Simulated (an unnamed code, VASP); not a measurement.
**Two plane-wave programs on V2GeO2**

Contents of INCAR:

```
SYSTEM = V2GeO2
PREC = Accurate
ENCUT = 600
EDIFF = 1E-6
ISMEAR = 0
SIGMA = 0.1
LREAL = .FALSE.
LASPH = .TRUE.
NELM = 100
ALGO = Fast
ISIF = 3
LWAVE = .FALSE.
LCHARG = .FALSE.
GGA = PE
IBRION = 2
NSW = 60
EDIFFG = -0.01
```

File KPOINTS:

```
Automatic mesh
0
G
  12 12 4
  0 0 0
```

File POSCAR:

```
V2GeO2
1.0
    3.0676139559      0.0000000000      0.0000000000
   -1.5338069779      2.6566316149      0.0000000000
    0.0000000000      0.0000000000      8.6934491583
V Ge O
2 1 2
Direct
    0.3333333333      0.6666666667      0.2394402925
    0.6666666667      0.3333333333      0.7605597075
    0.0000000000      0.0000000000      0.0000000000
    0.6666666667      0.3333333333      0.3220415745
    0.3333333333      0.6666666667      0.6779584255
```

Input for the unnamed code:

```yaml
crystal:
  lattice:
    - [3.0676139559, 0.0, 0.0]
    - [-1.5338069779, 2.6566316149, 0.0]
    - [0.0, 0.0, 8.6934491583]
  atoms:
    - { symbol: V, position: [0.3333333333, 0.6666666667, 0.2394402925] }
    - { symbol: V, position: [0.6666666667, 0.3333333333, 0.7605597075] }
    - { symbol: Ge, position: [0.0, 0.0, 0.0] }
    - { symbol: O, position: [0.6666666667, 0.3333333333, 0.3220415745] }
    - { symbol: O, position: [0.3333333333, 0.6666666667, 0.6779584255] }
basis:
  ecutwfc: 420
kpoints:
  mp_grid: { grid: [12, 12, 4] }
hamiltonian:
  xc: pbe
scf:
  occupations: { method: gaussian, width: 0.1 }
output:
  forces: true
  stress: true
  eigenvalues: true
relax:
  adjacent_minimum: "off"
  f_tol: 0.01
  max_steps: 40
  cell: { stress_tol: 0.05 }
```

Alike in both runs: task relaxation of cell and atoms; functional PBE; k mesh 12 × 12 × 4; occupations gaussian, width 0.1 eV; no spin polarisation.

|  | VASP | unnamed code |
| --- | --- | --- |
| version | VASP 6.6.1 | unnamed code |
| potentials or method | VASP PAW PBE potentials, release 64 (V_sv, Ge_d, O) | scalar-relativistic, plane waves, PAW |
| plane-wave cutoff (eV) | 600 | 420 |
| valence electrons in the cell | 52 | 52 |

```csv
,VASP,unnamed code,unnamed code less VASP
"gap on the k mesh at the Fermi level, each at its own relaxed structure (eV)",none,none,-
relaxed volume (Å³/atom),13.50,13.86,+0.365
relaxed length of the cell vector where the two differ most in proportion (Å),9.075,9.335,+0.2605
```

A gap of «none» marks a metal or a gap that the smearing closes.

Run times:

- unnamed code: 147 s of wall time on 1 thread of an Intel Xeon Platinum 8259CL (Skylake/Cascade Lake), started by `dft run input.yaml --threads 1 --pin off --max-ram 2560MiB --backend cpu --events-out ev --progress --plain --runs-dir out`.

Each time is that of a single run on a host shared with other jobs, which can slow it. The unnamed code's time covers its whole relaxation, of 17 steps. The unnamed code was a development build. These times show the scale of the cost.
